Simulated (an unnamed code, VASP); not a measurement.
## One calculation of Sn, two programs

```
Sn
1.0
    -1.73469    1.73418    2.14133
     1.73469   -1.73418    2.14133
     1.73469    1.73418   -2.14133
Sn
1
Direct
  0.00000 0.00000 0.00000
```

Alike in both runs: functional LDA; k mesh 14 × 14 × 14; occupations fermi-dirac, width 0.1 eV; no spin polarisation.

The unnamed code relaxed the structure, and its values are those at the end. VASP's run is a single point on that final structure, the one shown.

|  | VASP | unnamed code |
| --- | --- | --- |
| version | VASP 6.6.1 | unnamed code |
| potentials or method | VASP PAW LDA potentials, release 64 (Sn_d) | PAW with the unnamed code's default frozen-core files, scalar-relativistic |
| plane-wave cutoff (eV) | 520 | 420 |
| valence electrons in the cell | 14 | 14 |

|  | VASP | unnamed code | unnamed code less VASP |
| --- | --- | --- | --- |
| pressure (GPa) | 0.0 | 0.0 | 0.00 |

LDA's correlation is that of Perdew and Zunger in VASP and of Perdew and Wang (1992) in the unnamed code.

Time and hardware:

- unnamed code: 21 s of wall time on 2 threads of an Arm Neoverse V2, started by `dft run input.yaml --threads 2 --pin off --max-ram 6144MiB --backend cpu --events-out ev --progress --plain --runs-dir out`.

Each time is that of a single run on a host shared with other jobs, which can slow it. The unnamed code's time covers its whole relaxation, of 8 steps. The unnamed code was a development build. These times show the scale of the cost.
